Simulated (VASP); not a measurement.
The system is In.

```
In
1.0
    -1.88039    1.88039    1.88039
     1.88039   -1.88039    1.88039
     1.88039    1.88039   -1.88039
In
1
Direct
  0.00000 0.00000 0.00000
```

This isn't the form of In at room conditions, which is tetragonal.

| Quantity | Value |
| --- | --- |
| Program | VASP 6.6.1 |
| Task | relaxation of cell and atoms |
| Functional | LDA |
| Potentials or basis | VASP PAW LDA potentials, release 64 (In_d) |
| Cutoff | 600 eV |
| k mesh | 10 × 10 × 10 |
| Occupations | methfessel-paxton, width 0.0963 eV |
| Spin | non-collinear spin, zero start, spin-orbit coupling |
| Starting moments | [[0.0, 0.0, 0.0]] μB |

At the start: pressure -2.6 GPa; volume 26.60 Å³/atom.

Question: Where does the relaxation end?

Answer: Over 5 steps the energy falls by 15.9 meV/atom and the volume is 24.79 Å³/atom (-6.8 %); space group Im-3m (No. 229, to 0.1 Å) before and after; moment 0.00 μB per cell.

The path:
| step | energy change (eV) | largest force (eV/Å) | pressure (GPa) | volume (Å³) |
| --- | --- | --- | --- | --- |
| 1 | 0.0000 | 0.0000 | -2.63 | 26.60 |
| 2 | -0.0157 | 0.0000 | -0.22 | 24.95 |
| 3 | -0.0159 | 0.0000 | -0.08 | 24.84 |
| 4 | -0.0157 | 0.0000 | 0.35 | 24.61 |
| 5 | -0.0159 | 0.0000 | -0.02 | 24.79 |

Final structure:
```xyz
1
Lattice="-1.8370 1.8370 1.8370 1.8370 -1.8370 1.8370 1.8370 1.8370 -1.8370" Properties=species:S:1:pos:R:3 pbc="T T T"
In    0.0000    0.0000    0.0000
```

Timing: the LDA cell relaxation with spin-orbit coupling behind this took 99 s of wall time on one MPI rank of Intel Xeon 6975P-C (Granite Rapids). Command: `mpirun -np 1 vasp_ncl > vasp.out`. The host was shared with other jobs, which can slow a run.
